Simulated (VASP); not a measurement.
A run of VASP 6.6.1 is set up as follows.

The input INCAR:

```
PREC     = Accurate       # precision mode
ENCUT    = 520            # plane-wave cutoff, eV
EDIFF    = 1E-6           # SCF threshold, eV
ISMEAR   = 0              # smearing method
SIGMA    = 0.15           # smearing width, eV
LREAL    = False          # projectors in reciprocal space
LASPH    = True           # aspherical terms in the spheres
NELM     = 60             # most SCF steps
ALGO     = Normal         # electronic algorithm
ISIF     = 2              # what is computed and relaxed
LWAVE    = False          # write WAVECAR
LCHARG   = False          # write CHGCAR
GGA      = PE             # functional
NBANDS   = 16             # bands
```

File KPOINTS:

```
Automatic mesh
0
Gamma
  16 16 16
```

Contents of POSCAR:

```
CoSi2
1.0
    0.0000000000      2.8139360127      2.6129405832
    2.8139360127      0.0000000000      2.6129405832
    2.8139360127      2.8139360127      0.0000000000
Co Si
1 2
Direct
    0.0000000000      0.0000000000      0.0000000000
    0.2500000000      0.2500000000      0.2500000000
    0.7500000000      0.7500000000      0.7500000000
```

Potentials or basis: VASP PAW PBE potentials, release 64 (Co, Si).

Run with:

```console
$ cat potpaw_PBE.64/Co/POTCAR potpaw_PBE.64/Si/POTCAR > POTCAR
$ mpirun -np 1 vasp_std > vasp.out
```

Question: Estimate the pressure.

Answer: -10.7 GPa.

Question: Predict the band gap on the k mesh.

Answer: Zero (an odd number of electrons rules out a gap without spin polarisation).

Stress tensor (GPa, compression positive):
```
-12.89   0.00   0.00
  0.00 -12.89   0.00
  0.00   0.00  -6.46
```

Caveat: the cell differs from its parent crystal (strain +0.050 along x and y, -0.025 along z); the cell stands under tension; the run has no spin polarisation. Spin polarisation is off, so any magnetic state and its effect on volume and gap are missing.

Cost: the PBE single point behind this (3 atoms in its input) took 5.7 min of wall time on one MPI rank of Intel Xeon 8259CL. The host was shared with other jobs.
